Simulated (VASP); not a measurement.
# YAg2Bi2 (I4/mmm) in VASP: single point with r2SCAN

Aim: the single point of YAg2Bi2 with r2SCAN.

All numbers are computed with VASP 6.6.1; they aren't measurements. Logs are shortened: lines on timing, memory, paths and dates and some standing lists are left out, and cuts for length are marked.

## (1) The cell of the first run

Symmetry: I4/mmm, No. 139, tetragonal system. Conventional cell: a = 4.592 Å, b = 4.592 Å, c = 11.581 Å, α = 90.00°, β = 90.00°, γ = 90.00°. Y (site symmetry 4/mmm) has 10 Bi at 3.54 to 4.38 Å and 8 Ag at 3.70 Å and 4 Y at 4.59 Å within 4.7 Å. Ag (site symmetry -4m2) has 4 Bi at 2.73 Å and 4 Ag at 3.25 Å and 4 Y at 3.70 Å within 3.7 Å. Bi (site symmetry 4mm) has 4 Ag at 2.73 Å and 1 Bi at 2.83 Å and 4 Y at 3.54 Å within 3.6 Å.

## (2) Single point, r2SCAN

File POSCAR:

```
YAg2Bi2
1.0
    0.0000000000      4.5922430000      0.0000000000
    4.5922430000      0.0000000000      0.0000000000
    2.2961210000      2.2961210000     -5.7904550000
Y Ag Bi
1 2 2
Direct
    0.0000000000      0.0000000000      0.0000000000
    0.7500000000      0.2500000000      0.5000000000
    0.2500000000      0.7500000000      0.5000000000
    0.3780000000      0.3780000000      0.2440000000
    0.6220000000      0.6220000000      0.7560000000
```

File INCAR.step1:

```
SYSTEM = YAg2Bi2
ALGO     = Normal         ! electronic algorithm
EDIFF    = 1E-4           ! SCF threshold, eV
ENCUT    = 520            ! plane-wave cutoff, eV
GGA      = PE             ! functional
ISMEAR   = -1             ! smearing method
LASPH    = .True.         ! aspherical terms in the spheres
LCHARG   = .False.        ! write CHGCAR
LREAL    = .False.        ! projectors in reciprocal space
LWAVE    = .True.         ! write WAVECAR
NBANDS   = 40             ! bands
NELM     = 60             ! most SCF steps
PREC     = Accurate       ! precision mode
SIGMA    = 0.0216         ! smearing width, eV
```

File INCAR.step2:

```
SYSTEM = YAg2Bi2
ALGO     = Normal         ! electronic algorithm
EDIFF    = 1E-6           ! SCF threshold, eV
ENCUT    = 520            ! plane-wave cutoff, eV
ISIF     = 2              ! what is computed and relaxed
ISMEAR   = -1             ! smearing method
ISTART   = 1            
LASPH    = .True.         ! aspherical terms in the spheres
LCHARG   = .False.        ! write CHGCAR
LMIXTAU  = .True.       
LREAL    = .False.        ! projectors in reciprocal space
LWAVE    = .False.        ! write WAVECAR
METAGGA  = R2SCAN         ! meta-GGA
NBANDS   = 40             ! bands
NELM     = 60             ! most SCF steps
PREC     = Accurate       ! precision mode
SIGMA    = 0.0216         ! smearing width, eV
```

File KPOINTS:

```
k-points
0
Gamma
  8 8 8
  0 0 0
```

Potentials or basis: VASP PAW PBE potentials, release 64 (Y_sv, Ag, Bi_d).

On the command line:

```bash
> cat potpaw_PBE.64/Y_sv/POTCAR potpaw_PBE.64/Ag/POTCAR potpaw_PBE.64/Bi_d/POTCAR > POTCAR
> cp INCAR.step1 INCAR
> mpirun -np 1 vasp_std > vasp.out
> cp INCAR.step2 INCAR
> mpirun -np 1 vasp_std > vasp.out
```

OUTCAR:

```text
SYSTEM = YAg2Bi2
   EDIFF = 1E-6
   ENCUT = 520
   ISIF = 2
   ISMEAR = -1
   ISTART = 1
   LASPH = .True.
   LREAL = .False.
   METAGGA = R2SCAN
   NELM = 60
   PREC = Accurate

 ion  position               nearest neighbor table
   1  0.000  0.000  0.000-   4 3.54   5 3.54   5 3.54   5 3.54   4 3.54   4 3.54   5 3.54   4 3.54
                             3 3.70   2 3.70   3 3.70   2 3.70   2 3.70   3 3.70   3 3.70   2 3.70
   2  0.750  0.250  0.500-   4 2.73   5 2.73   4 2.73   5 2.73   3 3.25   3 3.25   3 3.25   3 3.25
                             1 3.70   1 3.70   1 3.70   1 3.70
   3  0.250  0.750  0.500-   4 2.73   5 2.73   4 2.73   5 2.73   2 3.25   2 3.25   2 3.25   2 3.25
                             1 3.70   1 3.70   1 3.70   1 3.70
   4  0.378  0.378  0.244-   2 2.73   3 2.73   3 2.73   2 2.73   5 2.83   1 3.54   1 3.54   1 3.54
                             1 3.54
   5  0.622  0.622  0.756-   2 2.73   3 2.73   3 2.73   2 2.73   4 2.83   1 3.54   1 3.54   1 3.54
                             1 3.54

  LATTYP: Found a body centered tetragonal cell.
 ALAT       =     4.5922430000
 C/A-ratio  =     2.5218417231

  Lattice vectors:

 A1 = (  -2.2961210000,   2.2961220000,   5.7904550000)
 A2 = (   2.2961220000,  -2.2961210000,   5.7904550000)
 A3 = (   2.2961210000,   2.2961210000,  -5.7904550000)

Analysis of symmetry for initial positions (statically):
=====================================================================
 Subroutine PRICEL returns:
 Original cell was already a primitive cell.

 Routine SETGRP: Setting up the symmetry group for a
 body centered tetragonal supercell.

 Subroutine GETGRP returns: Found 16 space group operations
 (whereof 16 operations were pure point group operations)
 out of a pool of 16 trial point group operations.

The static configuration has the point symmetry D_4h.

Analysis of symmetry for dynamics (positions and initial velocities):
=====================================================================
 Subroutine PRICEL returns:
 Original cell was already a primitive cell.

 Routine SETGRP: Setting up the symmetry group for a
 body centered tetragonal supercell.

 Subroutine GETGRP returns: Found 16 space group operations
 (whereof 16 operations were pure point group operations)
 out of a pool of 16 trial point group operations.

The dynamic configuration has the point symmetry D_4h.

 Subroutine INISYM returns: Found 16 space group operations
 (whereof 16 operations are pure point group operations),
 and found     1 'primitive' translations

----------------------------------------------------------------------------------------

                                     Primitive cell

  volume of cell :     122.1131

  direct lattice vectors                    reciprocal lattice vectors
     0.000000000  4.592243000  0.000000000     0.000000000  0.217758511  0.086348981
     4.592243000  0.000000000  0.000000000     0.217758511  0.000000000  0.086348981
     2.296121000  2.296121000 -5.790455000     0.000000000  0.000000000 -0.172698000

  length of vectors
     4.592243000  4.592243000  6.638803537     0.234253956  0.234253956  0.172698000

  position of ions in fractional coordinates (direct lattice)
     0.000000000  0.000000000  0.000000000
     0.750000000  0.250000000  0.500000000
     0.250000000  0.750000000  0.500000000
     0.378000000  0.378000000  0.244000000
     0.622000000  0.622000000  0.756000000

  ion indices of the primitive-cell ions
   primitive index   ion index
                 1           1
                 2           2
                 3           3
                 4           4
                 5           5

----------------------------------------------------------------------------------------

 KPOINTS: k-points

Automatic generation of k-mesh.
 Grid dimensions read from file:
 generate k-points for:    8    8    8

 Generating k-lattice:

  Cartesian coordinates                     Fractional coordinates (reciprocal lattice)
     0.000000000  0.027219814  0.010793623     0.125000000  0.000000000  0.000000000
     0.027219814  0.000000000  0.010793623     0.000000000  0.125000000  0.000000000
     0.000000000  0.000000000 -0.021587250     0.000000000  0.000000000  0.125000000

  Length of vectors
     0.029281745  0.029281745  0.021587250

  Shift w.r.t. Gamma in fractional coordinates (k-lattice)
     0.000000000  0.000000000  0.000000000

 Subroutine IBZKPT returns following result:
 ===========================================

 Found     59 irreducible k-points:

 Following reciprocal coordinates:
            Coordinates               Weight
  0.000000  0.000000  0.000000      1.000000
  0.125000  0.000000  0.000000      8.000000
  0.250000  0.000000  0.000000      8.000000
  0.375000  0.000000  0.000000      8.000000
  0.500000  0.000000  0.000000      4.000000
  0.125000  0.125000  0.000000      8.000000
[... 16 lines left out ...]
  0.250000  0.000000  0.125000      4.000000
  0.375000  0.000000  0.125000      8.000000
 [... further k-points ...]
   k-points           NKPTS =     59   k-points in BZ     NKDIM =     59   number of bands    NBANDS=     40
   number of dos      NEDOS =    301   number of ions     NIONS =      5
   total plane-waves  NPLWV =  64800
   dimension x,y,z NGX =    36 NGY =   36 NGZ =   50
   dimension x,y,z NGXF=    72 NGYF=   72 NGZF=  100
   ions per type =               1   2   2
   NGX,Y,Z   is equivalent  to a cutoff of  13.03, 13.03, 12.52 a.u.
   NGXF,Y,Z  is equivalent  to a cutoff of  26.07, 26.07, 25.04 a.u.
 SYSTEM =  YAg2Bi2
   PREC   = accura    normal or accurate (medium, high low for compatibility)
   ISTART =      1    job   : 0-new  1-cont  2-samecut
   ICHARG =      0    charge: 1-file 2-atom 10-const
   ISPIN  =      1    spin polarized calculation?
   LNONCOLLINEAR =      F non collinear calculations
   LSORBIT =      F    spin-orbit coupling
   LASPH  =      T    aspherical Exc in radial PAW
   ENCUT  =  520.0 eV  38.22 Ry    6.18 a.u.   8.54  8.54 12.34*2*pi/ulx,y,z
   NELM   =     60;   NELMIN=  2; NELMDL=  0     # of ELM steps
   EDIFF  = 0.1E-05   stopping-criterion for ELM
   LREAL  =      F    real-space projection
   EDIFFG = 0.1E-04   stopping-criterion for IOM
   NSW    =      0    number of steps for IOM
   IBRION =     -1    ionic relax: 0-MD 1-quasi-New 2-CG
   NFREE  =      0    steps in history (QN), initial steepest desc. (CG)
   ISIF   =      2    stress and relaxation
   ISYM   =      2    0-nonsym 1-usesym 2-fastsym
   POTIM  = 0.5000    time-step for ionic-motion
   TEBEG  =    0.0;   TEEND  =   0.0 temperature during run
   PSTRESS=    0.0 pullay stress
   NELECT =      63.0000    total number of electrons
   NUPDOWN=      -1.0000    fix difference up-down
   EMIN   =  10.00;   EMAX   =-10.00  energy-range for DOS
   EFERMI =   0.00;   METHOD = LEGACY
   ISMEAR =    -1;   SIGMA  =   0.02  broadening in eV -4-tet -1-fermi 0-gaus
   EFERMI_NEDOS =   21; number of points for ismear=-14 and -15
   IALGO  =     38    algorithm
   IMIX   =      4    mixing-type and parameters
     AMIX     =   0.40;   BMIX     =  1.00
     AMIX_MAG =   1.60;   BMIX_MAG =  1.00
  volume/ion in A,a.u.               =      24.42       164.81
  Fermi-wavevector in a.u.,A,eV,Ry     =   1.313009  2.481226 23.456327  1.723991
  Thomas-Fermi vector in A             =   2.443361
   LORBIT       =      0    0 simple, 1 ext, 2 COOP (PROOUT), +10 PAW based schemes
   METAGGA = R2SCAN    functional components
   LHFCALC =     F    Hartree Fock is set to
   AEXX    =    0.0000 exact exchange contribution
   IVDW    =     0    specifies the selected vdW correction
   LEPSILON=     F    determine dielectric tensor
   LRPA    =     F    only Hartree local field effects (RPA)
 non-spin polarized calculation
  energy-cutoff  :      520.00
  volume of cell :      122.11
 maximum number of plane-waves:      3309
 NGX is ok and might be reduce to    36

 number of electron      63.0000008 magnetization

 Free energy of the ion-electron system (eV)
  ---------------------------------------------------
  ext. energy  EPLUGINS =         0.00000000
  ---------------------------------------------------
  free energy    TOTEN  =      -179.67261074 eV

  energy without entropy =     -179.67123736  energy(sigma->0) =     -179.67192405

 E-fermi :   8.1805     XC(G=0): -11.5324

 val. band max:        8.1446696275   @ k =  -0.1250   0.0000   0.2500
 cond. band min:       8.1946088290   @ k =   0.0000   0.0000   0.0000
 fundamental gap:      0.0499392015
 Fermi energy:         8.1805280441

 k-point     1 :       0.0000    0.0000    0.0000
  band No.  band energies     occupation
      1     -37.7816      2.00000
      2     -17.0708      2.00000
      3     -17.0708      2.00000
      4     -17.0520      2.00000
      5     -16.0954      2.00000
      6     -15.8866      2.00000
[... 32 lines left out ...]
     39      10.9571      0.00000
     40      13.2686      0.00000

 k-point     2 :       0.1250    0.0000    0.0000
  band No.  band energies     occupation
      1     -37.7815      2.00000
      2     -17.0742      2.00000
      3     -17.0713      2.00000
      4     -17.0512      2.00000
      5     -16.0951      2.00000
      6     -15.8891      2.00000
[... 32 lines left out ...]
     39      11.7795      0.00000
     40      12.6042      0.00000

 k-point     3 :       0.2500    0.0000    0.0000
  band No.  band energies     occupation
      1     -37.7813      2.00000
      2     -17.0826      2.00000
      3     -17.0726      2.00000
      4     -17.0492      2.00000
      5     -16.0945      2.00000
      6     -15.8953      2.00000
[... 32 lines left out ...]
     39      11.6482      0.00000
     40      12.8089      0.00000

 k-point     4 :       0.3750    0.0000    0.0000
  band No.  band energies     occupation
      1     -37.7810      2.00000
      2     -17.0909      2.00000
      3     -17.0739      2.00000
      4     -17.0473      2.00000
      5     -16.0938      2.00000
      6     -15.9015      2.00000
[... 32 lines left out ...]
     39      12.4078      0.00000
     40      12.6217      0.00000
[... 772 lines left out ...]
     39      10.8881      0.00000
     40      12.2933      0.00000

 k-point    23 :       0.2500    0.0000    0.1250
  band No.  band energies     occupation
      1     -37.7813      2.00000
      2     -17.0826      2.00000
      3     -17.0727      2.00000
      4     -17.0492      2.00000
      5     -16.0943      2.00000
      6     -15.8944      2.00000
[... 32 lines left out ...]
     39      12.0509      0.00000
     40      12.4992      0.00000

 k-point    24 :       0.3750    0.0000    0.1250
  band No.  band energies     occupation
      1     -37.7810      2.00000
      2     -17.0909      2.00000
      3     -17.0740      2.00000
      4     -17.0472      2.00000
      5     -16.0936      2.00000
      6     -15.9006      2.00000
[... 32 lines left out ...]
     39      12.0219      0.00000
     40      12.2120      0.00000

 [... further k-points ...]

------------------------ aborting loop because EDIFF is reached ----------------------------------------

  FORCE on cell =-STRESS in cart. coord.  units (eV):
  Direction    XX          YY          ZZ          XY          YZ          ZX
  --------------------------------------------------------------------------------------
  -------------------------------------------------------------------------------------
  Total        4.1412757      4.1412757     11.9008212      0.0000000      0.0000010      0.0000010
  in kB       54.3353309     54.3353309    156.1439280      0.0000000      0.0000135      0.0000135
  external PRESSURE =      88.2715299 kB  Pullay stress =       0.0000000 kB

 VOLUME and BASIS-vectors are now :
 -----------------------------------------------------------------------------
  energy-cutoff  :      520.00
  volume of cell :      122.11
      direct lattice vectors                 reciprocal lattice vectors
     0.000000000  4.592243000  0.000000000     0.000000000  0.217758511  0.086348981
     4.592243000  0.000000000  0.000000000     0.217758511  0.000000000  0.086348981
     2.296121000  2.296121000 -5.790455000     0.000000000  0.000000000 -0.172698000

 POSITION                                       TOTAL-FORCE (eV/Angst)
 -----------------------------------------------------------------------------------
      0.00000      0.00000      0.00000        -0.000000      0.000000      0.000000
      2.29612      4.59224     -2.89523         0.000000     -0.000000      0.000000
      4.59224      2.29612     -2.89523        -0.000000      0.000000      0.000000
      2.29612      2.29612     -1.41287        -0.000000     -0.000000     -0.001670
      4.59224      4.59224     -4.37758         0.000000      0.000000      0.001670
 -----------------------------------------------------------------------------------
    total drift:                               -0.000000      0.000000      0.000000

  FREE ENERGIE OF THE ION-ELECTRON SYSTEM (eV)
  ---------------------------------------------------
  free  energy   TOTEN  =      -179.6726107394 eV

  energy  without entropy=     -179.6712373625  energy(sigma->0) =     -179.67192405
```

Wall time 18 min (1 thread of Intel Xeon 8481C, shared host); peak memory 0.47 GiB.

Results:

```
Free energy            : -179.6726 eV
Pressure               : 8.8 GPa
Band gap on the k mesh : zero (an odd number of electrons rules out a gap without spin polarisation)
```

Levels at points of the mesh, in eV from the Fermi level:
```
           k point  band 27  band 28  band 29  band 30  band 31  band 32  band 33  band 34  band 35  band 36
(0.00, 0.00, 0.00)    -4.76    -2.58    -2.58    -0.85    -0.85    -0.85     0.01     1.20     1.72     1.81
(0.50, 0.00, 0.00)    -5.22    -4.62    -2.26    -1.35    -0.62     0.08     0.64     1.06     1.51     1.83
(0.50, 0.50, 0.00)    -4.45    -4.07    -3.90    -3.71    -2.90    -0.33     0.96     1.83     2.23     2.24
(0.00, 0.00, 0.50)    -3.11    -3.11    -1.70    -1.22    -0.81    -0.10     0.39     0.39     1.17     1.76
```

Caveat: the stress differs along the axes, from 5 to 16 GPa; the PAW data sets were made with another functional, which shifts forces and pressure a little; spin-orbit coupling is left out, which moves the levels of the heavy elements.

The gap in the log of VASP goes by the Fermi energy; the results here count the filled bands.